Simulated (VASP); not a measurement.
Set up this calculation in VASP 6.6.1, as the native input.

| Item | Value |
| --- | --- |
| Task | single point |
| Functional | PBE |
| Potentials or basis | VASP PAW PBE potentials, release 64 (Si, Ru_pv) |
| Cutoff | 400 eV |
| k mesh | 8 × 8 × 8 |
| Occupations | gaussian, width 0.01 eV |
| Spin | no spin polarisation |
| Dipole correction | no |
| k mesh for the DOS | 12 × 12 × 12 |
| Occupations for the DOS | tetrahedron |
| Further INCAR settings | ALGO = Normal; EDIFF = 1e-06 |

SiRu:

```
CELL_PARAMETERS angstrom
4.73636 0.00000 0.00000
0.00000 4.73636 0.00000
0.00000 0.00000 4.73636
ATOMIC_POSITIONS crystal
Si 0.16250 0.33750 0.66250
Si 0.33750 0.66250 0.16250
Si 0.66250 0.16250 0.33750
Si 0.83750 0.83750 0.83750
Ru 0.87094 0.62906 0.37094
Ru 0.62906 0.37094 0.87094
Ru 0.37094 0.87094 0.62906
Ru 0.12906 0.12906 0.12906
```

One way to write it, as run:

POSCAR

```
SiRu
1.0
    4.7363599934      0.0000000000      0.0000000000
    0.0000000000      4.7363599934      0.0000000000
    0.0000000000      0.0000000000      4.7363599934
Si Ru
4 4
Direct
    0.1624957666      0.3375042334      0.6624957666
    0.3375042334      0.6624957666      0.1624957666
    0.6624957666      0.1624957666      0.3375042334
    0.8375042334      0.8375042334      0.8375042334
    0.8709413172      0.6290586828      0.3709413172
    0.6290586828      0.3709413172      0.8709413172
    0.3709413172      0.8709413172      0.6290586828
    0.1290586828      0.1290586828      0.1290586828
```

INCAR.step1

```
SYSTEM = SiRu
ALGO     = Normal         ! electronic algorithm
EDIFF    = 1E-6           ! SCF threshold, eV
ENCUT    = 400            ! plane-wave cutoff, eV
GGA      = PE             ! functional
GGA_COMPAT= .False.      
ISIF     = 2              ! what is computed and relaxed
ISMEAR   = 0              ! smearing method
LASPH    = .True.         ! aspherical terms in the spheres
LCHARG   = .True.         ! write CHGCAR
LMAXMIX  = 4              ! l up to which the mixer works
LORBIT   = 11             ! projections on sites
LREAL    = .False.        ! projectors in reciprocal space
LWAVE    = .False.        ! write WAVECAR
NBANDS   = 46             ! bands
NEDOS    = 2001           ! points of the DOS
NELM     = 120            ! most SCF steps
PREC     = Accurate       ! precision mode
SIGMA    = 0.01           ! smearing width, eV
```

KPOINTS.step1

```
k-points
0
Gamma
  8 8 8
  0 0 0
```

INCAR.step2

```
SYSTEM = SiRu
ALGO     = Normal         ! electronic algorithm
EDIFF    = 1E-6           ! SCF threshold, eV
ENCUT    = 400            ! plane-wave cutoff, eV
GGA      = PE             ! functional
GGA_COMPAT= .False.      
ICHARG   = 11             ! starting density
ISIF     = 2              ! what is computed and relaxed
ISMEAR   = -5             ! smearing method
LASPH    = .True.         ! aspherical terms in the spheres
LCHARG   = .False.        ! write CHGCAR
LMAXMIX  = 4              ! l up to which the mixer works
LORBIT   = 11             ! projections on sites
LREAL    = .False.        ! projectors in reciprocal space
LWAVE    = .False.        ! write WAVECAR
NEDOS    = 1001           ! points of the DOS
NELM     = 120            ! most SCF steps
PREC     = Accurate       ! precision mode
SIGMA    = 0.01           ! smearing width, eV
```

KPOINTS.step2

```
k-points
0
Gamma
  12 12 12
  0 0 0
```

Potentials or basis: VASP PAW PBE potentials, release 64 (Si, Ru_pv).

Run with:

```bash
$ cat potpaw_PBE.64/Si/POTCAR potpaw_PBE.64/Ru_pv/POTCAR > POTCAR
$ cp INCAR.step1 INCAR
$ cp KPOINTS.step1 KPOINTS
$ mpirun -np 1 vasp_std > vasp.out
$ cp INCAR.step2 INCAR
$ cp KPOINTS.step2 KPOINTS
$ mpirun -np 1 vasp_std > vasp.out
```

It gave:

```
Valence electrons inside the program's atomic spheres : Si 1.59; Ru 12.81
```

Wall time 6.7 min on 1 thread of AMD EPYC 9755 128-Core Processor, with other jobs on the host, peak memory 0.33 GiB.
